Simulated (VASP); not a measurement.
Set up this calculation in VASP 6.6.1, as the native input.

* Task: single point
* Functional: PBE
* Dispersion: D3(BJ)
* Potentials or basis: VASP PAW PBE potentials, release 64 (S, W_sv)
* Cutoff: 520 eV
* k mesh: 12 × 12 × 1
* Occupations: gaussian, width 0.02 eV
* Spin: no spin polarisation
* Dipole correction: yes
* Further INCAR settings: ALGO = Normal; EDIFF = 1e-07; NBANDS = 20

The structure of WS2 lies in POSCAR:

```
WS2
1.0
    3.2230000000      0.0000000000      0.0000000000
   -1.6115000000      2.7911998764      0.0000000000
    0.0000000000      0.0000000000     32.2910878415
S W
2 1
Direct
    0.3333333333      0.6666666667      0.4524697866
    0.3333333333      0.6666666667      0.5475424585
    0.6666666667      0.3333333333      0.5000061203
```

The input as run:

INCAR

```
PREC = Accurate ; ENCUT = 520
EDIFF = 1E-7 ; ISMEAR = 0
SIGMA = 0.02 ; LREAL = F
LASPH = T ; NELM = 60
ALGO = Normal ; ISIF = 2
LWAVE = F ; LCHARG = F
LDIPOL = T ; IDIPOL = 3
DIPOL = 0.5 0.5 0.500 ; GGA = PE
IVDW = 12 ; NBANDS = 20
```

KPOINTS

```
regular mesh
0
Gamma
  12 12 1
```

Potentials or basis: VASP PAW PBE potentials, release 64 (S, W_sv).

The run is started by

```console
$ cat potpaw_PBE.64/S/POTCAR potpaw_PBE.64/W_sv/POTCAR > POTCAR
$ mpirun -np 1 vasp_std > vasp.out
```

It gave:

```json
{
 "Largest force": "0.382 eV/Å",
 "Band gap on the k mesh": "1.40 eV (least direct gap 1.61 eV)",
 "Dispersion energy per atom": "-0.300 eV"
}
```

Caveat: spin-orbit coupling is left out, which moves the levels of the heavy elements.

Wall time 2.9 min on 1 thread of AMD EPYC 7R13 Processor (Zen 3), with other jobs on the host, peak memory 0.39 GiB.
